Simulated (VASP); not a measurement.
# V3F (Fm-3m) in VASP: further runs

V3F is run at these levels: PBE; tasks: relaxation of cell and atoms.

All numbers are computed with VASP 6.6.1; they aren't measurements. Logs are shortened: lines on timing, memory, paths and dates and some standing lists are left out, and cuts for length are marked.

### Step 1. The cell of the first run

Symmetry: Fm-3m, No. 225, cubic system. The conventional cell has a = 5.913 Å, b = 5.913 Å, c = 5.913 Å, α = 90.00°, β = 90.00°, γ = 90.00°. Within 3.4 Å of V (site symmetry m-3m) lie 8 V at 2.56 Å and 6 F at 2.96 Å. Within 3.4 Å of V (site symmetry -43m) lie 10 V at 2.56 to 2.96 Å and 4 F at 2.56 Å. Within 3.4 Å of F (site symmetry m-3m) lie 14 V at 2.56 to 2.96 Å.

The cell was generated, and may not be a known phase.

### Step 2. Relaxation of cell and atoms, PBE

The input, INCAR:

```
ALGO = Normal
EDIFF = 1E-7
EDIFFG = -0.01
ENCUT = 600
GGA = PE
IBRION = 2
ISIF = 3
ISMEAR = 0
LASPH = True
LCHARG = False
LREAL = False
LWAVE = False
NELM = 60
NSW = 100
PREC = Accurate
SIGMA = 0.1
```

The input, KPOINTS:

```
k-points
0
Gamma
  14 14 14
```

The input, POSCAR:

```
V3F
1.0
    0.0000000000      2.9566214238      2.9566214238
    2.9566214238      0.0000000000      2.9566214238
    2.9566214238      2.9566214238      0.0000000000
V F
3 1
Direct
    0.5000000000      0.5000000000      0.5000000000
    0.2500000000      0.2500000000      0.2500000000
    0.7500000000      0.7500000000      0.7500000000
    0.0000000000      0.0000000000      0.0000000000
```

Potentials or basis: VASP PAW PBE potentials, release 64 (V_sv, F).

The run is started by

```
$ cat potpaw_PBE.64/V_sv/POTCAR potpaw_PBE.64/F/POTCAR > POTCAR
$ mpirun -np 1 vasp_std > vasp.out
```

OUTCAR:

```text
EDIFF = 1E-7
   EDIFFG = -0.01
   ENCUT = 600
   GGA = PE
   IBRION = 2
   ISIF = 3
   ISMEAR = 0
   LASPH = True
   LREAL = False
   NELM = 60
   NSW = 100
   PREC = Accurate

 ion  position               nearest neighbor table
   1  0.500  0.500  0.500-   2 2.56   3 2.56   2 2.56   2 2.56   2 2.56   3 2.56   3 2.56   3 2.56

   2  0.250  0.250  0.250-   1 2.56   1 2.56   1 2.56   1 2.56
   3  0.750  0.750  0.750-   1 2.56   1 2.56   1 2.56   1 2.56
   4  0.000  0.000  0.000-

  LATTYP: Found a face centered cubic cell.
 ALAT       =     5.9132428476

  Lattice vectors:

 A1 = (   0.0000000000,   2.9566214238,   2.9566214238)
 A2 = (   2.9566214238,   0.0000000000,   2.9566214238)
 A3 = (   2.9566214238,   2.9566214238,   0.0000000000)

Analysis of symmetry for initial positions (statically):
=====================================================================
 Subroutine PRICEL returns:
 Original cell was already a primitive cell.

 Routine SETGRP: Setting up the symmetry group for a
 face centered cubic supercell.

 Subroutine GETGRP returns: Found 48 space group operations
 (whereof 48 operations were pure point group operations)
 out of a pool of 48 trial point group operations.

The static configuration has the point symmetry O_h .

Analysis of symmetry for dynamics (positions and initial velocities):
=====================================================================
 Subroutine PRICEL returns:
 Original cell was already a primitive cell.

 Routine SETGRP: Setting up the symmetry group for a
 face centered cubic supercell.

 Subroutine GETGRP returns: Found 48 space group operations
 (whereof 48 operations were pure point group operations)
 out of a pool of 48 trial point group operations.

The dynamic configuration has the point symmetry O_h .

 Subroutine INISYM returns: Found 48 space group operations
 (whereof 48 operations are pure point group operations),
 and found     1 'primitive' translations

----------------------------------------------------------------------------------------

                                     Primitive cell

  volume of cell :      51.6913

  direct lattice vectors                    reciprocal lattice vectors
     0.000000000  2.956621424  2.956621424    -0.169111945  0.169111945  0.169111945
     2.956621424  0.000000000  2.956621424     0.169111945 -0.169111945  0.169111945
     2.956621424  2.956621424  0.000000000     0.169111945  0.169111945 -0.169111945

  length of vectors
     4.181294116  4.181294116  4.181294116     0.292910481  0.292910481  0.292910481

  position of ions in fractional coordinates (direct lattice)
     0.500000000  0.500000000  0.500000000
     0.250000000  0.250000000  0.250000000
     0.750000000  0.750000000  0.750000000
     0.000000000  0.000000000  0.000000000

  ion indices of the primitive-cell ions
   primitive index   ion index
                 1           1
                 2           2
                 3           3
                 4           4

----------------------------------------------------------------------------------------

 KPOINTS: k-points

Automatic generation of k-mesh.
 Grid dimensions read from file:
 generate k-points for:   14   14   14

 Generating k-lattice:

  Cartesian coordinates                     Fractional coordinates (reciprocal lattice)
    -0.012079425  0.012079425  0.012079425     0.071428571  0.000000000  0.000000000
     0.012079425 -0.012079425  0.012079425     0.000000000  0.071428571  0.000000000
     0.012079425  0.012079425 -0.012079425     0.000000000  0.000000000  0.071428571

  Length of vectors
     0.020922177  0.020922177  0.020922177
[... 59 lines left out ...]
   NFREE  =      1    steps in history (QN), initial steepest desc. (CG)
   ISIF   =      3    stress and relaxation
   ISYM   =      2    0-nonsym 1-usesym 2-fastsym
   POTIM  = 0.5000    time-step for ionic-motion
   TEBEG  =    0.0;   TEEND  =   0.0 temperature during run
   PSTRESS=    0.0 pullay stress
   NELECT =      46.0000    total number of electrons
   NUPDOWN=      -1.0000    fix difference up-down
   EMIN   =  10.00;   EMAX   =-10.00  energy-range for DOS
   EFERMI =   0.00;   METHOD = LEGACY
   ISMEAR =     0;   SIGMA  =   0.10  broadening in eV -4-tet -1-fermi 0-gaus
   EFERMI_NEDOS =   21; number of points for ismear=-14 and -15
   IALGO  =     38    algorithm
   IMIX   =      4    mixing-type and parameters
     AMIX     =   0.40;   BMIX     =  1.00
     AMIX_MAG =   1.60;   BMIX_MAG =  1.00
  volume/ion in A,a.u.               =      12.92        87.21
  Fermi-wavevector in a.u.,A,eV,Ry     =   1.574666  2.975687 33.736630  2.479572
  Thomas-Fermi vector in A             =   2.675766
   LORBIT       =      0    0 simple, 1 ext, 2 COOP (PROOUT), +10 PAW based schemes
   GGA     = PE    functional components
   LHFCALC =     F    Hartree Fock is set to
   AEXX    =    0.0000 exact exchange contribution
   IVDW    =     0    specifies the selected vdW correction
   LEPSILON=     F    determine dielectric tensor
   LRPA    =     F    only Hartree local field effects (RPA)
 conjugate gradient relaxation of ions
 non-spin polarized calculation
 Gauss-broadening in eV      SIGMA  =   0.10
  energy-cutoff  :      600.00
  volume of cell :       51.69
 maximum number of plane-waves:      1759
 NGX is ok and might be reduce to    36
   NGX = 17   NGY = 17   NGZ = 17

--------------------------------------- Ionic step        1  -------------------------------------------

 number of electron      46.0000010 magnetization

 Free energy of the ion-electron system (eV)
  ---------------------------------------------------
  ext. energy  EPLUGINS =         0.00000000
  ---------------------------------------------------
  free energy    TOTEN  =       -27.48237192 eV

  energy without entropy =      -27.45383193  energy(sigma->0) =      -27.46810193

------------------------ aborting loop because EDIFF is reached ----------------------------------------

  FORCE on cell =-STRESS in cart. coord.  units (eV):
  Direction    XX          YY          ZZ          XY          YZ          ZX
  --------------------------------------------------------------------------------------
  -------------------------------------------------------------------------------------
  Total       -0.0810409     -0.0810409     -0.0810409     -0.0000000     -0.0000000      0.0000000
  in kB       -2.5118731     -2.5118731     -2.5118731     -0.0000000     -0.0000000      0.0000000
  external PRESSURE =      -2.5118731 kB  Pullay stress =       0.0000000 kB

 VOLUME and BASIS-vectors are now :
 -----------------------------------------------------------------------------
  energy-cutoff  :      600.00
  volume of cell :       51.69
      direct lattice vectors                 reciprocal lattice vectors
     0.000000000  2.956621424  2.956621424    -0.169111945  0.169111945  0.169111945
     2.956621424  0.000000000  2.956621424     0.169111945 -0.169111945  0.169111945
     2.956621424  2.956621424  0.000000000     0.169111945  0.169111945 -0.169111945

 POSITION                                       TOTAL-FORCE (eV/Angst)
 -----------------------------------------------------------------------------------
      2.95662      2.95662      2.95662         0.000000     -0.000000     -0.000000
      1.47831      1.47831      1.47831        -0.000000     -0.000000     -0.000000
      4.43493      4.43493      4.43493         0.000000      0.000000      0.000000
      0.00000      0.00000      0.00000         0.000000     -0.000000     -0.000000
 -----------------------------------------------------------------------------------
    total drift:                                0.000000      0.000000      0.000000

  FREE ENERGIE OF THE ION-ELECTRON SYSTEM (eV)
  ---------------------------------------------------
  free  energy   TOTEN  =       -27.4823719215 eV

  energy  without entropy=      -27.4538319314  energy(sigma->0) =      -27.46810193

--------------------------------------- Ionic step        2  -------------------------------------------

 number of electron      46.0000012 magnetization

 Free energy of the ion-electron system (eV)
  ---------------------------------------------------
  ext. energy  EPLUGINS =         0.00000000
  ---------------------------------------------------
  free energy    TOTEN  =       -27.48243530 eV

  energy without entropy =      -27.45409581  energy(sigma->0) =      -27.46826556

 E-fermi :   8.4990     XC(G=0): -12.2562

 val. band max:        8.4953248952   @ k =  -0.2857   0.2143   0.0000
 cond. band min:       8.5008525183   @ k =  -0.1429   0.0714   0.0000
 fundamental gap:      0.0055276230
 Fermi energy:         8.4990104720

 k-point     1 :       0.0000    0.0000    0.0000
  band No.  band energies     occupation
      1     -55.5805      2.00000
      2     -55.4995      2.00000
      3     -54.7819      2.00000
      4     -29.4723      2.00000
      5     -29.4723      2.00000
      6     -29.4723      2.00000
[... 709 lines left out ...]
     26       9.8776      0.00000
     27      10.2330      0.00000

 [... further k-points ...]

------------------------ aborting loop because EDIFF is reached ----------------------------------------

  FORCE on cell =-STRESS in cart. coord.  units (eV):
  Direction    XX          YY          ZZ          XY          YZ          ZX
  --------------------------------------------------------------------------------------
  -------------------------------------------------------------------------------------
  Total        0.0389348      0.0389348      0.0389348     -0.0000000     -0.0000000      0.0000000
  in kB        1.2103345      1.2103345      1.2103345     -0.0000000     -0.0000000      0.0000000
  external PRESSURE =       1.2103345 kB  Pullay stress =       0.0000000 kB

 VOLUME and BASIS-vectors are now :
 -----------------------------------------------------------------------------
  energy-cutoff  :      600.00
  volume of cell :       51.54
      direct lattice vectors                 reciprocal lattice vectors
    -0.000000000  2.953731601  2.953731601    -0.169277398  0.169277398  0.169277398
     2.953731601 -0.000000000  2.953731601     0.169277398 -0.169277398  0.169277398
     2.953731601  2.953731601  0.000000000     0.169277398  0.169277398 -0.169277398

 POSITION                                       TOTAL-FORCE (eV/Angst)
 -----------------------------------------------------------------------------------
      2.95373      2.95373      2.95373        -0.000000     -0.000000      0.000000
      1.47687      1.47687      1.47687         0.000000      0.000000     -0.000000
      4.43060      4.43060      4.43060        -0.000000     -0.000000      0.000000
      2.95373      2.95373      5.90746        -0.000000     -0.000000      0.000000
 -----------------------------------------------------------------------------------
    total drift:                                0.000000      0.000000      0.000000

  FREE ENERGIE OF THE ION-ELECTRON SYSTEM (eV)
  ---------------------------------------------------
  free  energy   TOTEN  =       -27.4824353026 eV

  energy  without entropy=      -27.4540958091  energy(sigma->0) =      -27.46826556

 reached required accuracy - stopping structural energy minimisation
```

Wall time 4.6 min (1 thread of AMD EPYC 9R14 (Zen 4), shared host); peak memory 0.28 GiB.

What came out:

- Free energy: -27.4824 eV
- Relaxed volume: 12.88 Å³/atom
- Relaxed cell: a = 4.177 Å, b = 4.177 Å, c = 4.177 Å, α = 60.00°, β = 60.00°, γ = 60.00°
- Space group after relaxing (to 0.1 Å): Fm-3m (No. 225)
- Energy gained by relaxing: 0.0 meV/atom
- Ionic steps: 2
- Pressure after relaxing: 0.1 GPa
- Band gap on the k mesh: zero (bands 23 and 24 overlap by 0.17 eV)

Final structure:
```xyz
4
Lattice="0.0000 2.9537 2.9537 2.9537 0.0000 2.9537 2.9537 2.9537 0.0000" Properties=species:S:1:pos:R:3 pbc="T T T"
V     2.9537    2.9537    2.9537
V     1.4769    1.4769    1.4769
V     4.4306    4.4306    4.4306
F     2.9537    2.9537    5.9075
```

Caveat: the run has no spin polarisation.

### Step 3. Relaxation of cell and atoms, PBE, collinear spin, ferromagnetic start

This run uses another cell than the first one, of 16.54 Å³/atom.

The input, INCAR:

```
SYSTEM = V3F
PREC = Accurate
ENCUT = 600
EDIFF = 1E-7
ISMEAR = 0
SIGMA = 0.1
LREAL = .FALSE.
LASPH = .TRUE.
NELM = 150
ALGO = Normal
ISIF = 3
LWAVE = .FALSE.
LCHARG = .FALSE.
ISPIN = 2
MAGMOM = 2 2 2 0
LORBIT = 11
LMAXMIX = 4
GGA = PE
IBRION = 2
NSW = 90
EDIFFG = -0.04
```

The input, KPOINTS:

```
regular mesh
0
G
  6 6 6
  0 0 0
```

The input, POSCAR:

```
V3F
1.0
    0.0000000000      3.2099406200      3.2099406200
    3.2099406200      0.0000000000      3.2099406200
    3.2099406200      3.2099406200      0.0000000000
V F
3 1
Direct
    0.5000000000      0.5000000000      0.5000000000
    0.2500000000      0.2500000000      0.2500000000
    0.7500000000      0.7500000000      0.7500000000
    0.0000000000      0.0000000000      0.0000000000
```

Potentials or basis: VASP PAW PBE potentials, release 64 (V_sv, F).

The run is started by

```
$ cat potpaw_PBE.64/V_sv/POTCAR potpaw_PBE.64/F/POTCAR > POTCAR
$ mpirun -np 1 vasp_std > vasp.out
```

OUTCAR:

```text
SYSTEM = V3F
   PREC = Accurate
   ENCUT = 600
   EDIFF = 1E-7
   ISMEAR = 0
   LREAL = .FALSE.
   LASPH = .TRUE.
   NELM = 150
   ISIF = 3
   ISPIN = 2
   LORBIT = 11
   GGA = PE
   IBRION = 2
   NSW = 90
   EDIFFG = -0.04

 ion  position               nearest neighbor table
   1  0.500  0.500  0.500-   2 2.78   2 2.78   2 2.78   2 2.78   3 2.78   3 2.78   3 2.78   3 2.78

   2  0.250  0.250  0.250-   1 2.78   1 2.78   1 2.78   1 2.78
   3  0.750  0.750  0.750-   1 2.78   1 2.78   1 2.78   1 2.78
   4  0.000  0.000  0.000-

  LATTYP: Found a face centered cubic cell.
 ALAT       =     6.4198812400

  Lattice vectors:

 A1 = (   0.0000000000,   3.2099406200,   3.2099406200)
 A2 = (   3.2099406200,   0.0000000000,   3.2099406200)
 A3 = (   3.2099406200,   3.2099406200,   0.0000000000)

Analysis of symmetry for initial positions (statically):
=====================================================================
[... 278 lines left out ...]
  band No.  band energies     occupation
      1     -55.8263      1.00000
      2     -55.7534      1.00000
      3     -54.8023      1.00000
      4     -29.7225      1.00000
      5     -29.7225      1.00000
      6     -29.7225      1.00000
[... 517 lines left out ...]
     29      10.7247      0.00000
     30      11.0640      0.00000
 Fermi energy:         8.4525561392

 spin component 2

 k-point     1 :       0.0000    0.0000    0.0000
  band No.  band energies     occupation
      1     -55.4191      1.00000
      2     -55.3248      1.00000
      3     -54.8985      1.00000
      4     -29.2996      1.00000
      5     -29.2996      1.00000
      6     -29.2996      1.00000
[... 548 lines left out ...]
  FREE ENERGIE OF THE ION-ELECTRON SYSTEM (eV)
  ---------------------------------------------------
  free  energy   TOTEN  =       -27.5018250103 eV

  energy  without entropy=      -27.4752586650  energy(sigma->0) =      -27.48854184

 reached required accuracy - stopping structural energy minimisation

 total charge

# of ion       s       p       d       tot
------------------------------------------
    1        2.406   6.118   3.294  11.817
    2        2.303   6.124   3.083  11.511
    3        2.303   6.124   3.083  11.511
    4        1.775   4.227   0.000   6.002
--------------------------------------------------
tot          8.787  22.592   9.461  40.840

 magnetization (x)

# of ion       s       p       d       tot
------------------------------------------
    1       -0.008   0.036  -0.131  -0.103
    2        0.007   0.006   0.429   0.443
    3        0.007   0.006   0.429   0.443
    4        0.001   0.044   0.000   0.045
--------------------------------------------------
tot          0.007   0.093   0.728   0.828
```

CONTCAR:

```text
V3F
   1.00000000000000
    -0.0000000000000000    2.9588722956635891    2.9588722956635891
     2.9588722956635891    0.0000000000000000    2.9588722956635891
     2.9588722956635891    2.9588722956635891    0.0000000000000000
  V               F
     3     1
Direct
     0.5000000000000000    0.5000000000000000    0.5000000000000000
     0.2500000000000000    0.2500000000000000    0.2500000000000000
     0.7500000000000000    0.7500000000000000    0.7500000000000000
     0.0000000000000000    0.0000000000000000    0.0000000000000000

  0.00000000E+00  0.00000000E+00  0.00000000E+00
  0.00000000E+00  0.00000000E+00  0.00000000E+00
  0.00000000E+00  0.00000000E+00  0.00000000E+00
  0.00000000E+00  0.00000000E+00  0.00000000E+00
```

Wall time 3.8 min (1 thread of AMD EPYC 9R14 (Zen 4), shared host); peak memory 0.25 GiB.

Results:

```yaml
Free_energy: -27.5018 eV
Relaxed_volume: 12.95 Å³/atom
Relaxed_cell: a = 4.184 Å, b = 4.184 Å, c = 4.184 Å, α = 60.00°, β = 60.00°, γ = 60.00°
Space_group_after_relaxing_to_0.1_Å: Fm-3m (No. 225)
Energy_gained_by_relaxing: 221.4 meV/atom
Ionic_steps: 3
Pressure_after_relaxing: -0.1 GPa
Net_moment: 0.95 μB per cell
Site_moments: V -0.10, +0.44 (each value once); F +0.04 μB
Valence_electrons_inside_the_program's_atomic_spheres: V 11.82, 11.51 (each value once); F 6.00
```

The path:
```csv
step,energy change (eV),largest force (eV/Å),pressure (GPa),volume (Å³)
1,0.0000,0.0000,-14.26,66.15
2,-0.8739,0.0000,-2.89,53.03
3,-0.8857,0.0000,-0.15,51.81
```

Final structure:
```
V F
1.0
     0.00000    2.95887    2.95887
     2.95887    0.00000    2.95887
     2.95887    2.95887    0.00000
V F
3 1
Direct
  0.50000 0.50000 0.50000
  0.25000 0.25000 0.25000
  0.75000 0.75000 0.75000
  0.00000 0.00000 0.00000
```

Caveat: the volume moved by over 15 % at a fixed basis, so the end points are rough; a moment this small can come from the mesh or the smearing. With open d or f shells a metallic result of PBE can be an artefact of self-interaction; +U or a hybrid may open a gap.

The gap in the log of VASP goes by the Fermi energy; the results here count the filled bands.